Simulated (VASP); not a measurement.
# Sc2As (P-62m) in VASP: single point with PBE

Aim: the single point of Sc2As with PBE.

Everything below comes from runs of VASP 6.6.1. Logs are shortened: lines on timing, memory, paths and dates and some standing lists are left out, and cuts for length are marked.

## 1. The cell of the first run

It takes space group P-62m (No. 189, hexagonal). Conventional cell: a = 7.347 Å, b = 7.347 Å, c = 3.863 Å, α = 90.00°, β = 90.00°, γ = 120.00°. Sc (site symmetry m2m) has 4 As at 2.72 to 2.76 Å and 8 Sc at 3.15 to 3.31 Å within 3.6 Å. Within 3.9 Å of Sc (site symmetry m2m) lie 5 As at 2.95 to 2.96 Å and 12 Sc at 3.15 to 3.88 Å. As (site symmetry -6) has 9 Sc at 2.76 to 2.96 Å within 3.6 Å. As (site symmetry -62m) has 9 Sc at 2.72 to 2.95 Å within 3.6 Å.

## 2. Single point, PBE

The input, INCAR:

```
SYSTEM = Sc2As
PREC     = Accurate       ! precision mode
ENCUT    = 500            ! plane-wave cutoff, eV
EDIFF    = 1E-6           ! SCF threshold, eV
ISMEAR   = 0              ! smearing method
SIGMA    = 0.1            ! smearing width, eV
LREAL    = .FALSE.        ! projectors in reciprocal space
LASPH    = .TRUE.         ! aspherical terms in the spheres
NELM     = 120            ! most SCF steps
ALGO     = Normal         ! electronic algorithm
ISIF     = 2              ! what is computed and relaxed
LWAVE    = .FALSE.        ! write WAVECAR
LCHARG   = .FALSE.        ! write CHGCAR
GGA      = PE             ! functional
NBANDS   = 50             ! bands
GGA_COMPAT= .FALSE.
```

The input, KPOINTS:

```
regular mesh
0
G
  6 6 10
  0 0 0
```

The input, POSCAR:

```
Sc2As
1.0
    7.3473097743      0.0000000000      0.0000000000
   -3.6736548871      6.3629569140      0.0000000000
    0.0000000000      0.0000000000      3.8633799167
Sc As
6 3
Direct
    0.2599528239      0.0000000000      0.0000000000
    0.7400471761      0.7400471761      0.0000000000
    0.0000000000      0.2599528239      0.0000000000
    0.5981355593      0.0000000000      0.5000000000
    0.4018644407      0.4018644407      0.5000000000
    0.0000000000      0.5981355593      0.5000000000
    0.3333333333      0.6666666667      0.0000000000
    0.6666666667      0.3333333333      0.0000000000
    0.0000000000      0.0000000000      0.5000000000
```

Potentials or basis: VASP PAW PBE potentials, release 64 (Sc_sv, As).

On the command line:

```console
$ cat potpaw_PBE.64/Sc_sv/POTCAR potpaw_PBE.64/As/POTCAR > POTCAR
$ mpirun -np 1 vasp_std > vasp.out
```

OUTCAR:

```text
SYSTEM = Sc2As
   PREC = Accurate
   ENCUT = 500
   EDIFF = 1E-6
   ISMEAR = 0
   LREAL = .FALSE.
   LASPH = .TRUE.
   NELM = 120
   ISIF = 2
   GGA = PE

 ion  position               nearest neighbor table
   1  0.260  0.000  0.000-   9 2.72   9 2.72   7 2.76   8 2.76   4 3.15   4 3.15   5 3.23   5 3.23
                             6 3.23   6 3.23   3 3.31   2 3.31
   2  0.740  0.740  0.000-   9 2.72   9 2.72   8 2.76   7 2.76   5 3.15   5 3.15   4 3.23   4 3.23
                             6 3.23   6 3.23   3 3.31   1 3.31
   3  0.000  0.260  0.000-   9 2.72   9 2.72   8 2.76   7 2.76   6 3.15   6 3.15   5 3.23   5 3.23
                             4 3.23   4 3.23   1 3.31   2 3.31
   4  0.598  0.000  0.500-   9 2.95   8 2.96   8 2.96   7 2.96   7 2.96   1 3.15   1 3.15   2 3.23
                             2 3.23   3 3.23   3 3.23
   5  0.402  0.402  0.500-   9 2.95   7 2.96   7 2.96   8 2.96   8 2.96   2 3.15   2 3.15   1 3.23
                             1 3.23   3 3.23   3 3.23
   6  0.000  0.598  0.500-   9 2.95   7 2.96   7 2.96   8 2.96   8 2.96   3 3.15   3 3.15   2 3.23
                             2 3.23   1 3.23   1 3.23
   7  0.333  0.667  0.000-   1 2.76   3 2.76   2 2.76   6 2.96   6 2.96   4 2.96   4 2.96   5 2.96
                             5 2.96
   8  0.667  0.333  0.000-   3 2.76   1 2.76   2 2.76   4 2.96   4 2.96   6 2.96   6 2.96   5 2.96
                             5 2.96
   9  0.000  0.000  0.500-   3 2.72   3 2.72   1 2.72   1 2.72   2 2.72   2 2.72   6 2.95   4 2.95
                             5 2.95

  LATTYP: Found a hexagonal cell.
 ALAT       =     7.3473097743
 C/A-ratio  =     0.5258223806

  Lattice vectors:

 A1 = (   7.3473097743,   0.0000000000,   0.0000000000)
 A2 = (  -3.6736548871,   6.3629569140,   0.0000000000)
 A3 = (   0.0000000000,   0.0000000000,   3.8633799167)

Analysis of symmetry for initial positions (statically):
=====================================================================
 Subroutine PRICEL returns:
 Original cell was already a primitive cell.

 Routine SETGRP: Setting up the symmetry group for a
 hexagonal supercell.

 Subroutine GETGRP returns: Found 12 space group operations
 (whereof 12 operations were pure point group operations)
 out of a pool of 24 trial point group operations.

The static configuration has the point symmetry D_3h.

Analysis of symmetry for dynamics (positions and initial velocities):
=====================================================================
 Subroutine PRICEL returns:
 Original cell was already a primitive cell.

 Routine SETGRP: Setting up the symmetry group for a
 hexagonal supercell.

 Subroutine GETGRP returns: Found 12 space group operations
 (whereof 12 operations were pure point group operations)
 out of a pool of 24 trial point group operations.

The dynamic configuration has the point symmetry D_3h.

 Subroutine INISYM returns: Found 12 space group operations
 (whereof 12 operations are pure point group operations),
 and found     1 'primitive' translations

----------------------------------------------------------------------------------------

                                     Primitive cell

  volume of cell :     180.6154

  direct lattice vectors                    reciprocal lattice vectors
     7.347309774  0.000000000  0.000000000     0.136104238  0.078579819  0.000000000
    -3.673654887  6.362956914  0.000000000     0.000000000  0.157159637  0.000000000
     0.000000000  0.000000000  3.863379917     0.000000000  0.000000000  0.258840710

  length of vectors
     7.347309774  7.347309774  3.863379917     0.157159637  0.157159637  0.258840710

  position of ions in fractional coordinates (direct lattice)
     0.259952824  0.000000000  0.000000000
     0.740047176  0.740047176  0.000000000
     1.000000000  0.259952824  0.000000000
     0.598135559  0.000000000  0.500000000
     0.401864441  0.401864441  0.500000000
     1.000000000  0.598135559  0.500000000
     0.333333333  0.666666667  0.000000000
     0.666666667  0.333333333  0.000000000
     0.000000000  0.000000000  0.500000000

  ion indices of the primitive-cell ions
   primitive index   ion index
                 1           1
                 2           2
                 3           3
                 4           4
                 5           5
                 6           6
                 7           7
                 8           8
                 9           9

----------------------------------------------------------------------------------------

 KPOINTS: regular mesh

Automatic generation of k-mesh.
 Grid dimensions read from file:
 generate k-points for:    6    6   10

 Generating k-lattice:

  Cartesian coordinates                     Fractional coordinates (reciprocal lattice)
     0.022684040  0.013096636  0.000000000     0.166666667 -0.000000000  0.000000000
     0.000000000  0.026193273  0.000000000     0.000000000  0.166666667  0.000000000
     0.000000000  0.000000000  0.025884071     0.000000000  0.000000000  0.100000000

  Length of vectors
     0.026193273  0.026193273  0.025884071

  Shift w.r.t. Gamma in fractional coordinates (k-lattice)
     0.000000000  0.000000000  0.000000000

 Subroutine IBZKPT returns following result:
 ===========================================

 Found     42 irreducible k-points:

 Following reciprocal coordinates:
            Coordinates               Weight
  0.000000  0.000000  0.000000      1.000000
  0.166667 -0.000000  0.000000      6.000000
  0.333333 -0.000000  0.000000      6.000000
  0.500000 -0.000000  0.000000      3.000000
  0.166667  0.166667  0.000000      6.000000
  0.333333  0.166667  0.000000     12.000000
[... 16 lines left out ...]
  0.166667 -0.000000  0.300000     12.000000
  0.333333 -0.000000  0.300000     12.000000
 [... further k-points ...]
   k-points           NKPTS =     42   k-points in BZ     NKDIM =     42   number of bands    NBANDS=     50
   number of dos      NEDOS =    301   number of ions     NIONS =      9
   total plane-waves  NPLWV =  81648
   dimension x,y,z NGX =    54 NGY =   54 NGZ =   28
   dimension x,y,z NGXF=   108 NGYF=  108 NGZF=   56
   ions per type =               6   3
   NGX,Y,Z   is equivalent  to a cutoff of  12.22, 12.22, 12.05 a.u.
   NGXF,Y,Z  is equivalent  to a cutoff of  24.44, 24.44, 24.10 a.u.
 SYSTEM =  Sc2As
   PREC   = accura    normal or accurate (medium, high low for compatibility)
   ISTART =      0    job   : 0-new  1-cont  2-samecut
   ICHARG =      2    charge: 1-file 2-atom 10-const
   ISPIN  =      1    spin polarized calculation?
   LNONCOLLINEAR =      F non collinear calculations
   LSORBIT =      F    spin-orbit coupling
   LASPH  =      T    aspherical Exc in radial PAW
   ENCUT  =  500.0 eV  36.75 Ry    6.06 a.u.  13.40 13.40  7.04*2*pi/ulx,y,z
   NELM   =    120;   NELMIN=  2; NELMDL= -5     # of ELM steps
   EDIFF  = 0.1E-05   stopping-criterion for ELM
   LREAL  =      F    real-space projection
   EDIFFG = 0.1E-04   stopping-criterion for IOM
   NSW    =      0    number of steps for IOM
   IBRION =     -1    ionic relax: 0-MD 1-quasi-New 2-CG
   NFREE  =      0    steps in history (QN), initial steepest desc. (CG)
   ISIF   =      2    stress and relaxation
   ISYM   =      2    0-nonsym 1-usesym 2-fastsym
   POTIM  = 0.5000    time-step for ionic-motion
   TEBEG  =    0.0;   TEEND  =   0.0 temperature during run
   PSTRESS=    0.0 pullay stress
   NELECT =      81.0000    total number of electrons
   NUPDOWN=      -1.0000    fix difference up-down
   EMIN   =  10.00;   EMAX   =-10.00  energy-range for DOS
   EFERMI =   0.00;   METHOD = LEGACY
   ISMEAR =     0;   SIGMA  =   0.10  broadening in eV -4-tet -1-fermi 0-gaus
   EFERMI_NEDOS =   21; number of points for ismear=-14 and -15
   IALGO  =     38    algorithm
   IMIX   =      4    mixing-type and parameters
     AMIX     =   0.40;   BMIX     =  1.00
     AMIX_MAG =   1.60;   BMIX_MAG =  1.00
  volume/ion in A,a.u.               =      20.07       135.43
  Fermi-wavevector in a.u.,A,eV,Ry     =   1.253098  2.368011 21.364599  1.570254
  Thomas-Fermi vector in A             =   2.386967
   LORBIT       =      0    0 simple, 1 ext, 2 COOP (PROOUT), +10 PAW based schemes
   GGA     = PE    functional components
   LHFCALC =     F    Hartree Fock is set to
   AEXX    =    0.0000 exact exchange contribution
   IVDW    =     0    specifies the selected vdW correction
   LEPSILON=     F    determine dielectric tensor
   LRPA    =     F    only Hartree local field effects (RPA)
 non-spin polarized calculation
 Gauss-broadening in eV      SIGMA  =   0.10
  energy-cutoff  :      500.00
  volume of cell :      180.62
 maximum number of plane-waves:      4658
 NGX is ok and might be reduce to    54
   NGX = 27   NGY = 27   NGZ = 15

 number of electron      80.9999992 magnetization

 Free energy of the ion-electron system (eV)
  ---------------------------------------------------
  ext. energy  EPLUGINS =         0.00000000
  ---------------------------------------------------
  free energy    TOTEN  =       -60.15862515 eV

  energy without entropy =      -60.09537745  energy(sigma->0) =      -60.12700130

 E-fermi :   5.3918     XC(G=0): -10.5994

 val. band max:        5.3870483215   @ k =   0.1667  -0.0000   0.0000
 cond. band min:       5.3987802921   @ k =   0.5000  -0.0000   0.4000
 fundamental gap:      0.0117319706
 Fermi energy:         5.3917504061

 k-point     1 :       0.0000    0.0000    0.0000
  band No.  band energies     occupation
      1     -44.0880      2.00000
      2     -44.0798      2.00000
      3     -44.0798      2.00000
      4     -43.7827      2.00000
      5     -43.7736      2.00000
      6     -43.7736      2.00000
[... 42 lines left out ...]
     49       7.1939      0.00000
     50       7.2729      0.00000

 k-point     2 :       0.1667   -0.0000    0.0000
  band No.  band energies     occupation
      1     -44.0874      2.00000
      2     -44.0802      2.00000
      3     -44.0800      2.00000
      4     -43.7837      2.00000
      5     -43.7734      2.00000
      6     -43.7729      2.00000
[... 42 lines left out ...]
     49       7.2216      0.00000
     50       7.3105      0.00000

 k-point     3 :       0.3333   -0.0000    0.0000
  band No.  band energies     occupation
      1     -44.0858      2.00000
      2     -44.0814      2.00000
      3     -44.0803      2.00000
      4     -43.7852      2.00000
      5     -43.7730      2.00000
      6     -43.7718      2.00000
[... 42 lines left out ...]
     49       7.2082      0.00000
     50       7.2406      0.00000

 k-point     4 :       0.5000   -0.0000    0.0000
  band No.  band energies     occupation
      1     -44.0843      2.00000
      2     -44.0827      2.00000
      3     -44.0805      2.00000
      4     -43.7859      2.00000
      5     -43.7728      2.00000
      6     -43.7713      2.00000
[... 999 lines left out ...]
 k-point    23 :       0.1667   -0.0000    0.3000
  band No.  band energies     occupation
      1     -44.0829      2.00000
      2     -44.0785      2.00000
      3     -44.0783      2.00000
      4     -43.7846      2.00000
      5     -43.7719      2.00000
      6     -43.7718      2.00000
[... 42 lines left out ...]
     49       7.7572      0.00000
     50       7.8085      0.00000

 k-point    24 :       0.3333   -0.0000    0.3000
  band No.  band energies     occupation
      1     -44.0820      2.00000
      2     -44.0792      2.00000
      3     -44.0784      2.00000
      4     -43.7851      2.00000
      5     -43.7718      2.00000
      6     -43.7715      2.00000
[... 42 lines left out ...]
     49       7.6641      0.00000
     50       7.7796      0.00000

 [... further k-points ...]

------------------------ aborting loop because EDIFF is reached ----------------------------------------

  FORCE on cell =-STRESS in cart. coord.  units (eV):
  Direction    XX          YY          ZZ          XY          YZ          ZX
  --------------------------------------------------------------------------------------
  -------------------------------------------------------------------------------------
  Total        0.2835295      0.2835295      0.1783209      0.0000000      0.0000000      0.0000000
  in kB        2.5150933      2.5150933      1.5818235      0.0000000      0.0000000      0.0000000
  external PRESSURE =       2.2040034 kB  Pullay stress =       0.0000000 kB

 VOLUME and BASIS-vectors are now :
 -----------------------------------------------------------------------------
  energy-cutoff  :      500.00
  volume of cell :      180.62
      direct lattice vectors                 reciprocal lattice vectors
     7.347309774  0.000000000  0.000000000     0.136104238  0.078579819  0.000000000
    -3.673654887  6.362956914  0.000000000     0.000000000  0.157159637  0.000000000
     0.000000000  0.000000000  3.863379917     0.000000000  0.000000000  0.258840710

 POSITION                                       TOTAL-FORCE (eV/Angst)
 -----------------------------------------------------------------------------------
      1.90995      0.00000      0.00000         0.002868     -0.000000      0.000000
      2.71868      4.70889      0.00000        -0.001434     -0.002484      0.000000
     -0.95498      1.65407      0.00000        -0.001434      0.002484     -0.000000
      4.39469      0.00000      1.93169        -0.007683      0.000000     -0.000000
      1.47631      2.55705      1.93169         0.003842      0.006654     -0.000000
     -2.19734      3.80591      1.93169         0.003842     -0.006654     -0.000000
     -0.00000      4.24197      0.00000         0.000000      0.000000     -0.000000
      3.67365      2.12099      0.00000         0.000000      0.000000     -0.000000
      0.00000      0.00000      1.93169         0.000000      0.000000     -0.000000
 -----------------------------------------------------------------------------------
    total drift:                                0.000000      0.000000     -0.000000

  FREE ENERGIE OF THE ION-ELECTRON SYSTEM (eV)
  ---------------------------------------------------
  free  energy   TOTEN  =       -60.1586251478 eV

  energy  without entropy=      -60.0953774520  energy(sigma->0) =      -60.12700130
```

Wall time 13 min (1 thread of Intel Xeon 8259CL, shared host); peak memory 0.43 GiB.

What came out:

```
Free energy            : -60.1586 eV
Pressure               : 0.2 GPa
Largest force          : 0.008 eV/Å
Band gap on the k mesh : zero (an odd number of electrons rules out a gap without spin polarisation)
```

Forces in eV/Å, atoms in the order of the input:
```
Sc   0.003  0.000  0.000
Sc  -0.001 -0.002  0.000
Sc  -0.001  0.002  0.000
Sc  -0.008  0.000  0.000
Sc   0.004  0.007  0.000
Sc   0.004 -0.007  0.000
As   0.000  0.000  0.000
As   0.000  0.000  0.000
As   0.000  0.000  0.000
```

Stress tensor (GPa, compression positive):
```
0.25 0.00 0.00
0.00 0.25 0.00
0.00 0.00 0.16
```

Levels at points of the mesh, in eV from the Fermi level:
```
           k point  band 39  band 40  band 41  band 42  band 43  band 44
(0.00, 0.00, 0.00)    -0.17    -0.17    -0.02    -0.02     0.75     0.75
(0.50, 0.00, 0.00)    -0.63     0.26     0.44     0.77     0.95     0.95
(0.00, 0.00, 0.50)    -0.47    -0.47    -0.05     0.12     0.12     0.98
(0.50, 0.00, 0.50)    -0.30    -0.26    -0.23    -0.11    -0.07     0.99
```
